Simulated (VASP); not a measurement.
A run of VASP 6.6.1 is set up as follows.

INCAR

```
PREC = Accurate
ENCUT = 520
EDIFF = 1E-6
ISMEAR = -1
SIGMA = 0.02
LREAL = False
LASPH = True
NELM = 80
ALGO = Normal
ISIF = 2
LWAVE = False
LCHARG = False
GGA = PE
NBANDS = 22
```

Contents of KPOINTS:

```
Automatic mesh
0
Gamma
  6 6 4
```

POSCAR

```
NaI
1.0
    5.2810789418      0.0000000000      0.0000000000
   -2.6405394709      4.5735485230      0.0000000000
    0.0000000000      0.0000000000      6.2976707491
Na I
2 2
Direct
    0.3333333333      0.6666666667     -0.0625515885
    0.6666666667      0.3333333333      0.4374484115
    0.3333333333      0.6666666667      0.4375515885
    0.6666666667      0.3333333333      0.9375515885
```

Potentials or basis: VASP PAW PBE potentials, release 64 (Na_pv, I).

Run with:

```console
$ cat potpaw_PBE.64/Na_pv/POTCAR potpaw_PBE.64/I/POTCAR > POTCAR
$ mpirun -np 1 vasp_std > vasp.out
```

Question: What does it give for the pressure?

Answer: 1.6 GPa.

Question: Predict the band gap on the k mesh.

Answer: 3.68 eV.

Stress tensor (GPa, compression positive):
```
1.59 0.00 0.00
0.00 1.59 0.00
0.00 0.00 1.77
```

Caveat: the cell differs from its parent crystal (strain -2.5%); the structure was generated, so it needn't be the stable form of NaI; spin-orbit coupling is left out, which moves the levels of the heavy elements.

The PBE single point behind this (4 atoms in its input) took 1.8 min on one MPI rank of Intel Xeon 8259CL. The host was shared with other jobs, which can slow a run.
